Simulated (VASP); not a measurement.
# SmZn3I2 (Pmm2) in VASP: relaxation of cell and atoms with PBE

Aim: the relaxation of cell and atoms of SmZn3I2 with PBE.

All numbers are computed with VASP 6.6.1; they aren't measurements. Logs are shortened: lines on timing, memory, paths and dates and some standing lists are left out, and cuts for length are marked.

## 1. The cell of the first run

The structure is orthorhombic, space group Pmm2 (No. 25). Conventional cell: a = 4.410 Å, b = 4.538 Å, c = 9.068 Å, α = 90.00°, β = 90.00°, γ = 90.00°. Within 4.0 Å of Sm (site symmetry mm2) lie 3 Zn at 3.04 to 3.15 Å and 6 I at 3.21 to 3.39 Å. Within 3.4 Å of Zn (site symmetry mm2) lie 3 Zn at 2.55 Å. Within 3.4 Å of Zn (site symmetry mm2) lie 1 Zn at 2.55 Å and 2 Sm at 3.04 Å and 4 I at 3.17 Å. Within 3.4 Å of Zn (site symmetry mm2) lie 2 Zn at 2.55 Å and 1 Sm at 3.15 Å. I (site symmetry mm2) has 10 Zn at 3.17 to 4.29 Å and 2 Sm at 3.21 Å and 6 I at 4.12 to 4.54 Å within 4.6 Å. Within 4.6 Å of I (site symmetry mm2) lie 4 Sm at 3.39 Å and 8 Zn at 3.71 to 4.00 Å and 6 I at 4.12 to 4.54 Å.

The cell was generated, and may not be a known phase.

## 2. Relaxation of cell and atoms, PBE

The input, INCAR:

```
PREC = Accurate
ENCUT = 500
EDIFF = 1E-7
ISMEAR = 0
SIGMA = 0.1
LREAL = F
LASPH = T
NELM = 200
ALGO = Normal
ISIF = 3
LWAVE = F
LCHARG = F
GGA = PE
IBRION = 2
NSW = 100
EDIFFG = -0.01
GGA_COMPAT = F
NELMIN = 4
LMAXMIX = 6
```

The input, KPOINTS:

```
regular mesh
0
Gamma
  8 8 4
```

The input, POSCAR:

```
SmZn3I2
1.0
    4.4102806408      0.0000000000      0.0000000000
    0.0000000000      4.5380754138      0.0000000000
    0.0000000000      0.0000000000      9.0680717167
Sm Zn I
1 3 2
Direct
    0.0000000000      0.5000000000      0.6646528816
    0.5000000000      0.5000000000      0.1760809606
    0.5000000000      0.5000000000      0.8948683359
    0.0000000000      0.5000000000      0.3171839667
    0.0000000000      0.0000000000      0.9157133473
    0.5000000000      0.0000000000      0.5315004979
```

Potentials or basis: VASP PAW PBE potentials, release 64 (Sm_3, Zn, I), 4f in core.

The run is started by

```console
cat potpaw_PBE.64/Sm_3/POTCAR potpaw_PBE.64/Zn/POTCAR potpaw_PBE.64/I/POTCAR > POTCAR
mpirun -np 1 vasp_std > vasp.out
```

OUTCAR:

```text
PREC = Accurate
   ENCUT = 500
   EDIFF = 1E-7
   ISMEAR = 0
   LREAL = F
   LASPH = T
   NELM = 200
   ISIF = 3
   GGA = PE
   IBRION = 2
   NSW = 100
   EDIFFG = -0.01
   NELMIN = 4

 ion  position               nearest neighbor table
   1  0.000  0.500  0.665-   3 3.04   3 3.04   4 3.15   5 3.21   5 3.21   6 3.39   6 3.39   6 3.39
                             6 3.39
   2  0.500  0.500  0.176-   4 2.55   4 2.55   3 2.55
   3  0.500  0.500  0.895-   2 2.55   1 3.04   1 3.04   5 3.17   5 3.17   5 3.17   5 3.17
   4  0.000  0.500  0.317-   2 2.55   2 2.55   1 3.15
   5  0.000  0.000  0.916-   3 3.17   3 3.17   3 3.17   3 3.17   1 3.21   1 3.21
   6  0.500  0.000  0.532-   1 3.39   1 3.39   1 3.39   1 3.39

  LATTYP: Found a simple orthorhombic cell.
 ALAT       =     4.4102806408
 B/A-ratio  =     1.0289765626
 C/A-ratio  =     2.0561212438

  Lattice vectors:

 A1 = (   4.4102806408,   0.0000000000,   0.0000000000)
 A2 = (   0.0000000000,   4.5380754138,   0.0000000000)
 A3 = (   0.0000000000,   0.0000000000,   9.0680717167)

Analysis of symmetry for initial positions (statically):
=====================================================================
 Subroutine PRICEL returns:
 Original cell was already a primitive cell.

 Routine SETGRP: Setting up the symmetry group for a
 simple orthorhombic supercell.

 Subroutine GETGRP returns: Found  4 space group operations
 (whereof  4 operations were pure point group operations)
 out of a pool of  8 trial point group operations.

The static configuration has the point symmetry C_2v.

Analysis of symmetry for dynamics (positions and initial velocities):
=====================================================================
 Subroutine PRICEL returns:
 Original cell was already a primitive cell.

 Routine SETGRP: Setting up the symmetry group for a
 simple orthorhombic supercell.

 Subroutine GETGRP returns: Found  4 space group operations
 (whereof  4 operations were pure point group operations)
 out of a pool of  8 trial point group operations.

The dynamic configuration has the point symmetry C_2v.

 Subroutine INISYM returns: Found  4 space group operations
 (whereof  4 operations are pure point group operations),
 and found     1 'primitive' translations

----------------------------------------------------------------------------------------

                                     Primitive cell

  volume of cell :     181.4901

  direct lattice vectors                    reciprocal lattice vectors
     4.410280641  0.000000000  0.000000000     0.226742940  0.000000000  0.000000000
     0.000000000  4.538075414  0.000000000     0.000000000  0.220357731  0.000000000
     0.000000000  0.000000000  9.068071717     0.000000000  0.000000000  0.110277028

  length of vectors
     4.410280641  4.538075414  9.068071717     0.226742940  0.220357731  0.110277028

  position of ions in fractional coordinates (direct lattice)
     0.000000000  0.500000000  0.664652882
     0.500000000  0.500000000  0.176080961
     0.500000000  0.500000000  0.894868336
     0.000000000  0.500000000  0.317183967
     0.000000000  0.000000000  0.915713347
     0.500000000  0.000000000  0.531500498

  ion indices of the primitive-cell ions
   primitive index   ion index
                 1           1
                 2           2
                 3           3
                 4           4
                 5           5
                 6           6

----------------------------------------------------------------------------------------

 KPOINTS: regular mesh

Automatic generation of k-mesh.
 Grid dimensions read from file:
 generate k-points for:    8    8    4

 Generating k-lattice:

  Cartesian coordinates                     Fractional coordinates (reciprocal lattice)
     0.028342868  0.000000000  0.000000000     0.125000000  0.000000000  0.000000000
     0.000000000  0.027544716  0.000000000     0.000000000  0.125000000  0.000000000
     0.000000000  0.000000000  0.027569257     0.000000000  0.000000000  0.250000000

  Length of vectors
     0.028342868  0.027544716  0.027569257

  Shift w.r.t. Gamma in fractional coordinates (k-lattice)
     0.000000000  0.000000000  0.000000000

 Subroutine IBZKPT returns following result:
 ===========================================

 Found     75 irreducible k-points:

 Following reciprocal coordinates:
            Coordinates               Weight
  0.000000  0.000000  0.000000      1.000000
  0.125000  0.000000  0.000000      2.000000
  0.250000  0.000000  0.000000      2.000000
  0.375000  0.000000  0.000000      2.000000
  0.500000  0.000000  0.000000      1.000000
  0.000000  0.125000  0.000000      2.000000
[... 16 lines left out ...]
  0.250000  0.500000  0.000000      2.000000
  0.375000  0.500000  0.000000      2.000000
 [... further k-points ...]
   k-points           NKPTS =     75   k-points in BZ     NKDIM =     75   number of bands    NBANDS=     36
   number of dos      NEDOS =    301   number of ions     NIONS =      6
   total plane-waves  NPLWV =  80640
   dimension x,y,z NGX =    32 NGY =   36 NGZ =   70
   dimension x,y,z NGXF=    64 NGYF=   72 NGZF=  140
   ions per type =               1   3   2
   NGX,Y,Z   is equivalent  to a cutoff of  12.06, 13.19, 12.83 a.u.
   NGXF,Y,Z  is equivalent  to a cutoff of  24.12, 26.38, 25.67 a.u.
 SYSTEM =  unknown system
   PREC   = accura    normal or accurate (medium, high low for compatibility)
   ISTART =      0    job   : 0-new  1-cont  2-samecut
   ICHARG =      2    charge: 1-file 2-atom 10-const
   ISPIN  =      1    spin polarized calculation?
   LNONCOLLINEAR =      F non collinear calculations
   LSORBIT =      F    spin-orbit coupling
   LASPH  =      T    aspherical Exc in radial PAW
   ENCUT  =  500.0 eV  36.75 Ry    6.06 a.u.   8.04  8.27 16.53*2*pi/ulx,y,z
   NELM   =    200;   NELMIN=  4; NELMDL= -5     # of ELM steps
   EDIFF  = 0.1E-06   stopping-criterion for ELM
   LREAL  =      F    real-space projection
   EDIFFG = -.1E-01   stopping-criterion for IOM
   NSW    =    100    number of steps for IOM
   IBRION =      2    ionic relax: 0-MD 1-quasi-New 2-CG
   NFREE  =      1    steps in history (QN), initial steepest desc. (CG)
   ISIF   =      3    stress and relaxation
   ISYM   =      2    0-nonsym 1-usesym 2-fastsym
   POTIM  = 0.5000    time-step for ionic-motion
   TEBEG  =    0.0;   TEEND  =   0.0 temperature during run
   PSTRESS=    0.0 pullay stress
   NELECT =      61.0000    total number of electrons
   NUPDOWN=      -1.0000    fix difference up-down
   EMIN   =  10.00;   EMAX   =-10.00  energy-range for DOS
   EFERMI =   0.00;   METHOD = LEGACY
   ISMEAR =     0;   SIGMA  =   0.10  broadening in eV -4-tet -1-fermi 0-gaus
   EFERMI_NEDOS =   21; number of points for ismear=-14 and -15
   IALGO  =     38    algorithm
   IMIX   =      4    mixing-type and parameters
     AMIX     =   0.40;   BMIX     =  1.00
     AMIX_MAG =   1.60;   BMIX_MAG =  1.00
  volume/ion in A,a.u.               =      30.25       204.13
  Fermi-wavevector in a.u.,A,eV,Ry     =   1.138240  2.150962 17.627574  1.295590
  Thomas-Fermi vector in A             =   2.274944
   LORBIT       =      0    0 simple, 1 ext, 2 COOP (PROOUT), +10 PAW based schemes
   GGA     = PE    functional components
   LHFCALC =     F    Hartree Fock is set to
   AEXX    =    0.0000 exact exchange contribution
   IVDW    =     0    specifies the selected vdW correction
   LEPSILON=     F    determine dielectric tensor
   LRPA    =     F    only Hartree local field effects (RPA)
 conjugate gradient relaxation of ions
 non-spin polarized calculation
 Gauss-broadening in eV      SIGMA  =   0.10
  energy-cutoff  :      500.00
  volume of cell :      181.49
 maximum number of plane-waves:      4642
   NGX = 17   NGY = 17   NGZ = 33

--------------------------------------- Ionic step        1  -------------------------------------------

 number of electron      60.9999987 magnetization

 Free energy of the ion-electron system (eV)
  ---------------------------------------------------
  ext. energy  EPLUGINS =         0.00000000
  ---------------------------------------------------
  free energy    TOTEN  =       -12.57501872 eV

  energy without entropy =      -12.55318497  energy(sigma->0) =      -12.56410185

------------------------ aborting loop because EDIFF is reached ----------------------------------------

  FORCE on cell =-STRESS in cart. coord.  units (eV):
  Direction    XX          YY          ZZ          XY          YZ          ZX
  --------------------------------------------------------------------------------------
  -------------------------------------------------------------------------------------
  Total       -0.3405151      0.5826807      0.1569847      0.0000000      0.0000000      0.0000000
  in kB       -3.0060356      5.1438503      1.3858458      0.0000000      0.0000000      0.0000000
  external PRESSURE =       1.1745535 kB  Pullay stress =       0.0000000 kB
[... 101 lines left out ...]
  FREE ENERGIE OF THE ION-ELECTRON SYSTEM (eV)
  ---------------------------------------------------
  free  energy   TOTEN  =       -12.5858156716 eV

  energy  without entropy=      -12.5642524189  energy(sigma->0) =      -12.57503405

[... ionic steps 4 to 24 ...]

--------------------------------------- Ionic step       25  -------------------------------------------

 number of electron      60.9999949 magnetization

------------------------ aborting loop because EDIFF is reached ----------------------------------------

  FORCE on cell =-STRESS in cart. coord.  units (eV):
  Direction    XX          YY          ZZ          XY          YZ          ZX
  --------------------------------------------------------------------------------------
  -------------------------------------------------------------------------------------
  Total        0.0031212      0.0007673      0.0124287      0.0000000      0.0000000      0.0000000
  in kB        0.0269951      0.0066364      0.1074951      0.0000000      0.0000000      0.0000000
  external PRESSURE =       0.0470422 kB  Pullay stress =       0.0000000 kB
[... 65 lines left out ...]
  energy  without entropy=      -12.5740996411  energy(sigma->0) =      -12.58800104

--------------------------------------- Ionic step       27  -------------------------------------------

 number of electron      60.9999953 magnetization

 Free energy of the ion-electron system (eV)
  ---------------------------------------------------
  ext. energy  EPLUGINS =         0.00000000
  ---------------------------------------------------
  free energy    TOTEN  =       -12.60192531 eV

  energy without entropy =      -12.57408852  energy(sigma->0) =      -12.58800692

 E-fermi :   3.3966     XC(G=0):  -8.8257

 val. band max:        3.3934761930   @ k =   0.5000   0.3750   0.2500
 cond. band min:       3.3974160002   @ k =   0.1250   0.0000   0.0000
 fundamental gap:      0.0039398073
 Fermi energy:         3.3966304956

 k-point     1 :       0.0000    0.0000    0.0000
  band No.  band energies     occupation
      1     -38.9196      2.00000
      2     -18.3883      2.00000
      3     -18.2997      2.00000
      4     -18.2128      2.00000
      5     -10.9884      2.00000
      6     -10.5561      2.00000
[... 925 lines left out ...]
     35       5.2232      0.00000
     36       6.0525      0.00000

 [... further k-points ...]

------------------------ aborting loop because EDIFF is reached ----------------------------------------

  FORCE on cell =-STRESS in cart. coord.  units (eV):
  Direction    XX          YY          ZZ          XY          YZ          ZX
  --------------------------------------------------------------------------------------
  -------------------------------------------------------------------------------------
  Total       -0.0334129      0.0052709     -0.0037805      0.0000000      0.0000000      0.0000000
  in kB       -0.2886696      0.0455379     -0.0326614      0.0000000      0.0000000      0.0000000
  external PRESSURE =      -0.0919310 kB  Pullay stress =       0.0000000 kB
[... 21 lines left out ...]
  FREE ENERGIE OF THE ION-ELECTRON SYSTEM (eV)
  ---------------------------------------------------
  free  energy   TOTEN  =       -12.6019253146 eV

  energy  without entropy=      -12.5740885247  energy(sigma->0) =      -12.58800692

 reached required accuracy - stopping structural energy minimisation
```

It took 1.7 h on 1 thread of Intel Xeon Platinum 8488C (Sapphire Rapids), shared host; peak memory 0.66 GiB.

Results:

```yaml
Free_energy: -12.6019 eV
Relaxed_volume: 30.91 Å³/atom
Relaxed_cell: a = 4.202 Å, b = 4.684 Å, c = 9.422 Å, α = 90.00°, β = 90.00°, γ = 90.00°
Space_group_after_relaxing_to_0.1_Å: Pmm2 (No. 25)
Energy_gained_by_relaxing: 4.5 meV/atom
Ionic_steps: 27
Pressure_after_relaxing: 0.0 GPa
Largest_force_after_relaxing: 0.006 eV/Å
Band_gap_on_the_k_mesh: zero (an odd number of electrons rules out a gap without spin polarisation)
```

Forces in eV/Å, atoms in the order of the input:
```
Sm   0.000  0.000  0.003
Zn   0.000  0.000  0.001
Zn   0.000  0.000  0.000
Zn   0.000  0.000 -0.006
I    0.000  0.000  0.000
I    0.000  0.000  0.002
```

Step by step:
```csv
step,energy change (eV),largest force (eV/Å),pressure (GPa),volume (Å³)
1,0.0000,0.0572,0.12,181.49
2,-0.0038,0.0742,0.05,182.07
3,-0.0108,0.1202,-0.14,183.79
4,-0.0038,0.1938,-0.46,187.12
5,-0.0117,0.1399,-0.22,184.60
6,-0.0148,0.1014,-0.03,183.87
7,-0.0155,0.0866,0.07,183.44
8,-0.0155,0.0857,0.10,183.34
9,-0.0171,0.0684,0.07,183.73
10,-0.0194,0.0573,-0.02,184.76
11,-0.0196,0.0774,-0.04,185.11
12,-0.0210,0.0589,-0.06,185.26
13,-0.0234,0.0302,-0.07,185.70
14,-0.0237,0.0593,-0.08,185.87
15,-0.0244,0.0586,0.00,185.32
16,-0.0248,0.0571,0.09,184.75
17,-0.0256,0.0429,0.04,184.97
18,-0.0259,0.0790,-0.09,185.57
19,-0.0261,0.0550,-0.05,185.35
20,-0.0265,0.0344,-0.01,185.10
21,-0.0266,0.0252,0.03,184.90
22,-0.0268,0.0186,0.00,185.16
23,-0.0268,0.0212,-0.03,185.43
24,-0.0268,0.0200,-0.01,185.30
25,-0.0269,0.0119,0.00,185.25
26,-0.0269,0.0131,0.02,185.22
27,-0.0269,0.0063,-0.01,185.45
```

Final structure:
```cif
data_structure
_symmetry_space_group_name_H-M 'P 1'
_symmetry_Int_Tables_number 1
_cell_length_a 4.2021
_cell_length_b 4.6841
_cell_length_c 9.4219
_cell_angle_alpha 90.000
_cell_angle_beta 90.000
_cell_angle_gamma 90.000
_cell_volume 185.45
loop_
_atom_site_label
_atom_site_type_symbol
_atom_site_fract_x
_atom_site_fract_y
_atom_site_fract_z
_atom_site_occupancy
Sm1 Sm 0.00000 0.50000 0.66653 1
Zn1 Zn 0.50000 0.50000 0.16694 1
Zn2 Zn 0.50000 0.50000 0.89845 1
Zn3 Zn 0.00000 0.50000 0.33288 1
I1 I 0.00000 0.00000 0.90234 1
I2 I 0.50000 0.00000 0.53286 1
```

Caveat: spin-orbit coupling is left out, which moves the levels of the heavy elements; the 4f electrons are frozen in the core, so they carry no moment and show no levels; the run has no spin polarisation.
